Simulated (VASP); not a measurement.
Wanted: the native input for a VASP 6.6.1 run.

```yaml
Task: single point
Functional: PBEsol
Potentials_or_basis: VASP PAW PBE potentials, release 64 (Cs_sv)
Cutoff: 400 eV
k_mesh: 8 × 8 × 1
Occupations: tetrahedron
Spin: no spin polarisation
Dipole_correction: yes
Further_INCAR_settings: ALGO = Normal; EDIFF = 1e-06; NBANDS = 10; NELMDL = -8
```

The structure of Cs lies in POSCAR:

```
Cs
1.0
    5.2351192912      0.0000000000      0.0000000000
   -1.7450397637      4.9357178015      0.0000000000
    0.0000000000      0.0000000000     20.0000000000
Cs
1
Direct
    0.0000000000      0.0000000000      0.5000000000
```

One way to write it, as run:

INCAR

```
PREC     = Accurate       # precision mode
ENCUT    = 400            # plane-wave cutoff, eV
EDIFF    = 1E-6           # SCF threshold, eV
ISMEAR   = -4             # smearing method
SIGMA    = 0.1            # smearing width, eV
LREAL    = False          # projectors in reciprocal space
LASPH    = True           # aspherical terms in the spheres
NELM     = 120            # most SCF steps
ALGO     = Normal         # electronic algorithm
ISIF     = 2              # what is computed and relaxed
LWAVE    = False          # write WAVECAR
LCHARG   = False          # write CHGCAR
LDIPOL   = True         
IDIPOL   = 3            
DIPOL    = 0.5 0.5 0.500
GGA      = PS             # functional
NBANDS   = 10             # bands
GGA_COMPAT= False        
NELMDL   = -8
```

KPOINTS

```
Automatic mesh
0
Gamma
  8 8 1
```

Potentials or basis: VASP PAW PBE potentials, release 64 (Cs_sv).

Run with:

```sh
$ cat potpaw_PBE.64/Cs_sv/POTCAR > POTCAR
$ mpirun -np 1 vasp_std > vasp.out
```

Results of the run:

```
Band gap on the k mesh : zero (an odd number of electrons rules out a gap without spin polarisation)
```

Caveat: spin-orbit coupling is left out, which moves the levels of the heavy elements.

It took 2.5 min on 1 thread of Intel Xeon 8481C, on a shared host, peak memory 0.44 GiB.
